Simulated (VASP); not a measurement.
# Ni2O5 (cubic X2O5 type) (Pn-3m) in VASP: notebook, part 2 of 2

VASP 6.6.1.

## (3) Single point, PBE

This run uses another cell than the first one, of 8.67 Å³/atom.

Contents of INCAR:

```
  PREC = Accurate
  ENCUT = 520
  EDIFF = 1E-6
  ISMEAR = -1
  SIGMA = 0.06122561905347299
  LREAL = F
  LASPH = T
  NELM = 100
  ALGO = Normal
  ISIF = 2
  LWAVE = F
  LCHARG = T
  GGA = PE
  LVHAR = T
  NBANDS = 63
  KPAR = 4
```

Contents of KPOINTS:

```
regular mesh
0
Gamma
  22 22 22
```

Contents of POSCAR:

```
Ni2O5
1.0
    4.9518356669      0.0000000000      0.0000000000
    0.0000000000      4.9518356669      0.0000000000
    0.0000000000      0.0000000000      4.9518356669
Ni O
4 10
Direct
    0.0000000000      0.0000000000      0.0000000000
    0.5000000000      0.5000000000      0.0000000000
    0.5000000000      0.0000000000      0.5000000000
    0.0000000000      0.5000000000      0.5000000000
    0.5000000000      0.0000000000      0.0000000000
    0.0000000000      0.5000000000      0.0000000000
    0.0000000000      0.0000000000      0.5000000000
    0.5000000000      0.5000000000      0.5000000000
    0.7500000000      0.7500000000      0.2500000000
    0.7500000000      0.2500000000      0.7500000000
    0.2500000000      0.7500000000      0.7500000000
    0.7500000000      0.2500000000      0.2500000000
    0.2500000000      0.7500000000      0.2500000000
    0.2500000000      0.2500000000      0.7500000000
```

Potentials or basis: VASP PAW PBE potentials, release 64 (Ni, O).

The run is started by

```console
$ cat potpaw_PBE.64/Ni/POTCAR potpaw_PBE.64/O/POTCAR > POTCAR
$ mpirun -np 4 vasp_std > vasp.out
```

OUTCAR:

```text
PREC = Accurate
   ENCUT = 520
   EDIFF = 1E-6
   ISMEAR = -1
   LREAL = F
   LASPH = T
   NELM = 100
   ISIF = 2
   GGA = PE

 ion  position               nearest neighbor table
   1  0.000  0.000  0.000-   9 2.14  10 2.14  11 2.14  12 2.14  13 2.14  14 2.14   5 2.48   6 2.48
                             7 2.48   7 2.48   6 2.48   5 2.48
   2  0.500  0.500  0.000-   9 2.14  10 2.14  11 2.14  12 2.14  13 2.14  14 2.14   5 2.48   6 2.48
                             8 2.48   8 2.48   5 2.48   6 2.48
   3  0.500  0.000  0.500-   9 2.14  10 2.14  11 2.14  12 2.14  13 2.14  14 2.14   5 2.48   7 2.48
                             8 2.48   5 2.48   8 2.48   7 2.48
   4  0.000  0.500  0.500-   9 2.14  10 2.14  11 2.14  12 2.14  13 2.14  14 2.14   6 2.48   7 2.48
                             8 2.48   6 2.48   7 2.48   8 2.48
   5  0.500  0.000  0.000-   1 2.48   2 2.48   3 2.48   3 2.48   2 2.48   1 2.48
   6  0.000  0.500  0.000-   1 2.48   2 2.48   4 2.48   4 2.48   1 2.48   2 2.48
   7  0.000  0.000  0.500-   1 2.48   3 2.48   4 2.48   1 2.48   4 2.48   3 2.48
[... 1791 lines left out ...]

  FORCE on cell =-STRESS in cart. coord.  units (eV):
  Direction    XX          YY          ZZ          XY          YZ          ZX
  --------------------------------------------------------------------------------------
  -------------------------------------------------------------------------------------
  Total       -0.1100862     -0.1100862     -0.1100862      0.0000000      0.0000000      0.0000000
  in kB       -1.4525952     -1.4525952     -1.4525952      0.0000000      0.0000000      0.0000000
  external PRESSURE =      -1.4525952 kB  Pullay stress =       0.0000000 kB

 VOLUME and BASIS-vectors are now :
 -----------------------------------------------------------------------------
  energy-cutoff  :      520.00
  volume of cell :      121.42
      direct lattice vectors                 reciprocal lattice vectors
     4.951835667  0.000000000  0.000000000     0.201945312  0.000000000  0.000000000
     0.000000000  4.951835667  0.000000000     0.000000000  0.201945312  0.000000000
     0.000000000  0.000000000  4.951835667     0.000000000  0.000000000  0.201945312

 POSITION                                       TOTAL-FORCE (eV/Angst)
 -----------------------------------------------------------------------------------
      0.00000      0.00000      0.00000         0.000000      0.000000      0.000000
      2.47592      2.47592      0.00000         0.000000      0.000000      0.000000
      2.47592      0.00000      2.47592         0.000000      0.000000      0.000000
      0.00000      2.47592      2.47592         0.000000      0.000000      0.000000
      2.47592      0.00000      0.00000         0.000000      0.000000      0.000000
      0.00000      2.47592      0.00000         0.000000      0.000000      0.000000
      0.00000      0.00000      2.47592         0.000000      0.000000      0.000000
      2.47592      2.47592      2.47592         0.000000      0.000000      0.000000
      3.71388      3.71388      1.23796         0.000000      0.000000      0.000000
      3.71388      1.23796      3.71388         0.000000      0.000000      0.000000
      1.23796      3.71388      3.71388         0.000000     -0.000000      0.000000
      3.71388      1.23796      1.23796        -0.000000      0.000000      0.000000
      1.23796      3.71388      1.23796        -0.000000     -0.000000     -0.000000
      1.23796      1.23796      3.71388        -0.000000     -0.000000     -0.000000
 -----------------------------------------------------------------------------------
    total drift:                               -0.000000      0.000000     -0.000000

  FREE ENERGIE OF THE ION-ELECTRON SYSTEM (eV)
  ---------------------------------------------------
  free  energy   TOTEN  =       -60.2129923654 eV

  energy  without entropy=      -60.0583560521  energy(sigma->0) =      -60.13567421
```

It took 15 min on 4 MPI ranks of Intel Xeon Platinum 8488C (Sapphire Rapids), shared host; peak memory 1.7 GiB.

What came out:

* Free energy: -60.2130 eV
* Pressure: -0.1 GPa
* Band gap on the k mesh: zero (bands 50 and 51 overlap by 0.42 eV)

Caveat: the run has no spin polarisation; semilocal functionals often make such compounds metallic where correlation or magnetic order opens a gap, which also shifts bond lengths. Spin polarisation is off, so any magnetic state and its effect on volume and gap are missing.

## (4) Single point, PBE

This run uses another cell than the first one, of 9.19 Å³/atom.

Contents of INCAR:

```
SYSTEM = Ni2O5
PREC = Accurate
ENCUT = 520
EDIFF = 1E-6
ISMEAR = -1
SIGMA = 0.06122561905347299
LREAL = .FALSE.
LASPH = .TRUE.
NELM = 100
ALGO = Normal
ISIF = 2
LWAVE = .FALSE.
LCHARG = .FALSE.
GGA = PE
NBANDS = 63
KPAR = 4
```

Contents of KPOINTS:

```
regular mesh
0
G
  22 22 22
  0 0 0
```

POSCAR, as its differences from that of step 3:

```diff
@@ -2,5 +2,5 @@
 1.0
-    4.9518356669      0.0000000000      0.0000000000
-    0.0000000000      4.9518356669      0.0000000000
-    0.0000000000      0.0000000000      4.9518356669
+    5.0489551405      0.0000000000      0.0000000000
+    0.0000000000      5.0489551405      0.0000000000
+    0.0000000000      0.0000000000      5.0489551405
 Ni O
```

Potentials or basis: VASP PAW PBE potentials, release 64 (Ni, O).

The run is started by

```console
$ cat potpaw_PBE.64/Ni/POTCAR potpaw_PBE.64/O/POTCAR > POTCAR
$ mpirun -np 4 vasp_std > vasp.out
```

OUTCAR:

```text
SYSTEM = Ni2O5
   PREC = Accurate
   ENCUT = 520
   EDIFF = 1E-6
   ISMEAR = -1
   LREAL = .FALSE.
   LASPH = .TRUE.
   NELM = 100
   ISIF = 2
   GGA = PE

 ion  position               nearest neighbor table
   1  0.000  0.000  0.000-   9 2.19  10 2.19  11 2.19  12 2.19  13 2.19  14 2.19   5 2.52   6 2.52
                             7 2.52   7 2.52   6 2.52   5 2.52
   2  0.500  0.500  0.000-   9 2.19  10 2.19  11 2.19  12 2.19  13 2.19  14 2.19   5 2.52   6 2.52
                             8 2.52   8 2.52   5 2.52   6 2.52
   3  0.500  0.000  0.500-   9 2.19  10 2.19  11 2.19  12 2.19  13 2.19  14 2.19   5 2.52   7 2.52
                             8 2.52   5 2.52   8 2.52   7 2.52
   4  0.000  0.500  0.500-   9 2.19  10 2.19  11 2.19  12 2.19  13 2.19  14 2.19   6 2.52   7 2.52
                             8 2.52   6 2.52   7 2.52   8 2.52
   5  0.500  0.000  0.000-   1 2.52   2 2.52   3 2.52   3 2.52   2 2.52   1 2.52
   6  0.000  0.500  0.000-   1 2.52   2 2.52   4 2.52   4 2.52   1 2.52   2 2.52
[... 1792 lines left out ...]

  FORCE on cell =-STRESS in cart. coord.  units (eV):
  Direction    XX          YY          ZZ          XY          YZ          ZX
  --------------------------------------------------------------------------------------
  -------------------------------------------------------------------------------------
  Total       -7.3343759     -7.3343759     -7.3343759     -0.0000000     -0.0000000      0.0000000
  in kB      -91.2996705    -91.2996705    -91.2996705     -0.0000000     -0.0000000      0.0000000
  external PRESSURE =     -91.2996705 kB  Pullay stress =       0.0000000 kB

 VOLUME and BASIS-vectors are now :
 -----------------------------------------------------------------------------
  energy-cutoff  :      520.00
  volume of cell :      128.71
      direct lattice vectors                 reciprocal lattice vectors
     5.048955141  0.000000000  0.000000000     0.198060781  0.000000000  0.000000000
     0.000000000  5.048955141  0.000000000     0.000000000  0.198060781  0.000000000
     0.000000000  0.000000000  5.048955141     0.000000000  0.000000000  0.198060781

 POSITION                                       TOTAL-FORCE (eV/Angst)
 -----------------------------------------------------------------------------------
      0.00000      0.00000      0.00000         0.000000     -0.000000     -0.000000
      2.52448      2.52448      0.00000         0.000000     -0.000000     -0.000000
      2.52448      0.00000      2.52448         0.000000     -0.000000     -0.000000
      0.00000      2.52448      2.52448         0.000000     -0.000000     -0.000000
      2.52448      0.00000      0.00000         0.000000     -0.000000     -0.000000
      0.00000      2.52448      0.00000         0.000000     -0.000000     -0.000000
      0.00000      0.00000      2.52448         0.000000     -0.000000     -0.000000
      2.52448      2.52448      2.52448         0.000000     -0.000000     -0.000000
      3.78672      3.78672      1.26224         0.000000     -0.000000      0.000000
      3.78672      1.26224      3.78672         0.000000      0.000000      0.000000
      1.26224      3.78672      3.78672        -0.000000      0.000000     -0.000000
      3.78672      1.26224      1.26224         0.000000      0.000000     -0.000000
      1.26224      3.78672      1.26224        -0.000000     -0.000000      0.000000
      1.26224      1.26224      3.78672        -0.000000     -0.000000     -0.000000
 -----------------------------------------------------------------------------------
    total drift:                               -0.000000      0.000000     -0.000000

  FREE ENERGIE OF THE ION-ELECTRON SYSTEM (eV)
  ---------------------------------------------------
  free  energy   TOTEN  =       -60.0055898824 eV

  energy  without entropy=      -59.8359023668  energy(sigma->0) =      -59.92074612
```

OSZICAR:

```text
N       E                     dE             d eps       ncg     rms          rms(c)
DAV:   1     0.123975598216E+04    0.12398E+04   -0.46698E+04 45896   0.193E+03
DAV:   2     0.114281783788E+03   -0.11255E+04   -0.10420E+04 50149   0.518E+02
[... 14 lines left out ...]
DAV:  17    -0.600055846607E+02    0.17950E-03   -0.29316E-04 70066   0.176E-01    0.178E-02
DAV:  18    -0.600056100748E+02   -0.25414E-04   -0.85287E-05 57898   0.816E-02    0.620E-02
DAV:  19    -0.600056020445E+02    0.80303E-05   -0.94721E-06 47686   0.278E-02    0.466E-02
DAV:  20    -0.600055924612E+02    0.95833E-05   -0.34022E-06 31589   0.255E-02    0.212E-02
DAV:  21    -0.600055898639E+02    0.25973E-05   -0.31602E-06 34898   0.203E-02    0.153E-03
DAV:  22    -0.600055898824E+02   -0.18515E-07   -0.11423E-06 29316   0.651E-03
   1 F= -.60005590E+02 E0= -.59920746E+02  d E =-.169688E+00
```

It took 9.5 min on 4 MPI ranks of Intel Xeon 6975P-C (Granite Rapids), shared host; peak memory 1.7 GiB.

Results:

| Property | Result |
| --- | --- |
| Free energy | -60.0056 eV |
| Pressure | -9.1 GPa |
| Band gap on the k mesh | zero (bands 50 and 51 overlap by 0.39 eV) |

Levels at points of the mesh, in eV from the Fermi level:
```csv
k point,band 46,band 47,band 48,band 49,band 50,band 51,band 52,band 53,band 54,band 55
"(0.00, 0.00, 0.00)",-0.53,-0.53,-0.53,0.16,0.16,0.16,0.39,0.39,0.39,0.44
"(0.50, 0.00, 0.00)",-0.92,-0.84,-0.84,-0.39,-0.39,0.38,0.38,0.40,0.40,0.59
"(0.50, 0.50, 0.00)",-0.17,0.00,0.00,0.03,0.03,0.05,0.05,0.13,0.13,0.40
"(0.50, 0.50, 0.50)",-0.40,-0.27,-0.27,-0.17,-0.17,-0.17,0.43,0.59,0.59,0.59
```

Caveat: the cell stands under tension; the run has no spin polarisation; semilocal functionals often make such compounds metallic where correlation or magnetic order opens a gap, which also shifts bond lengths. With open d or f shells a metallic result of PBE can be an artefact of self-interaction; +U or a hybrid may open a gap.

## (5) Overview

| cell | gap on the mesh (eV) | pressure (GPa) |
| --- | --- | --- |
| a = 4.919 Å, 14 atoms | none | 3.7 |
| a = 4.952 Å, 14 atoms | none | -0.1 |
| a = 5.049 Å, 14 atoms | none | -9.1 |

Alike in all rows: task single point; level PBE; potentials or basis VASP PAW PBE potentials, release 64 (Ni, O); no spin polarisation; k mesh 22 × 22 × 22; cutoff (eV) 520; smearing fermi-dirac 0.0612256 eV.

Caveats: the run has no spin polarisation; semilocal functionals often make such compounds metallic where correlation or magnetic order opens a gap, which also shifts bond lengths; the cell stands under pressure (at least some runs); the cell stands under tension (at least some runs).

Total energies depend on the potentials used, so only differences within one code and one set of settings carry meaning.
